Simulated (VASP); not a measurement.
Here is a VASP 6.6.1 calculation.

Contents of INCAR:

```
SYSTEM = Os3Pd
PREC = Accurate
ENCUT = 600
EDIFF = 1E-6
ISMEAR = 0
SIGMA = 0.1
LREAL = .FALSE.
LASPH = .TRUE.
NELM = 120
ALGO = Normal
ISIF = 2
LWAVE = .FALSE.
LCHARG = .FALSE.
GGA = PE
NBANDS = 25
GGA_COMPAT = .FALSE.
```

The input KPOINTS:

```
regular mesh
0
G
  6 6 6
  0 0 0
```

POSCAR

```
Os3Pd
1.0
    3.7553062342      0.0000000000      0.0000000000
    0.0000000000      3.7553062342      0.0000000000
    0.0000000000      0.0000000000      3.7553062342
Pd Os
1 3
Direct
    0.0000000000      0.0000000000      0.0000000000
    0.0000000000      0.5000000000      0.5000000000
    0.5000000000      0.0000000000      0.5000000000
    0.5000000000      0.5000000000      0.0000000000
```

Potentials or basis: VASP PAW PBE potentials, release 64 (Pd, Os).

Launch:

```console
$ cat potpaw_PBE.64/Pd/POTCAR potpaw_PBE.64/Os/POTCAR > POTCAR
$ mpirun -np 1 vasp_std > vasp.out
```

Q: What does it give for the pressure?

A: 36.3 GPa.

Q: What does it give for the band gap on the k mesh?

A: Zero (bands 17 and 18 overlap by 3.05 eV).

Caveat: the cell stands under pressure; spin-orbit coupling is left out, which moves the levels of the heavy elements.

Run time: the PBE single point behind this (4 atoms in its input) took 18 s (wall time) on one MPI rank of Intel Xeon 8481C. The host was shared with other jobs.
